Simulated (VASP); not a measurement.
MgSe: single point with PBE+D3(BJ)

The system is MgSe, a slab with vacuum.

```
Mg Se
1.0
     4.08300    0.00000    0.00000
    -2.04150    3.53598    0.00000
     0.00000    0.00000   28.00000
Mg Se
1 1
Cartesian
  0.0000 2.3573 14.2855
  2.0415 1.1787 13.7145
```

```json
{"Program": "VASP 6.6.1", "Task": "single point", "Functional": "PBE", "Dispersion": "D3(BJ)", "Potentials or basis": "VASP PAW PBE potentials, release 64 (Mg, Se)", "Cutoff": "520 eV", "k mesh": "6 × 6 × 1", "Occupations": "gaussian, width 0.02 eV", "Spin": "no spin polarisation", "Dipole correction": "yes", "Further INCAR settings": "ALGO = Normal; EDIFF = 1e-06; NBANDS = 11; NELMDL = -8"}
```

- Largest force: 0.163 eV/Å
- Band gap on the k mesh: 2.89 eV
- Dispersion energy per atom: -0.135 eV

Forces on the atoms (eV/Å):
```
Mg   0.000  0.000 -0.163
Se   0.000  0.000  0.163
```

Levels at points of the mesh, in eV from the valence-band top:
```tsv
k point	band 2	band 3	band 4	band 5	band 6	band 7
(0.00, 0.00, 0.00)	-1.18	0.00	0.00	2.89	4.51	4.94
(0.50, 0.00, 0.00)	-2.81	-0.62	-0.16	4.10	4.72	6.66
```

Wall time 2.3 min on 1 thread of Intel Xeon 8259CL, with other jobs on the host, peak memory 0.42 GiB.
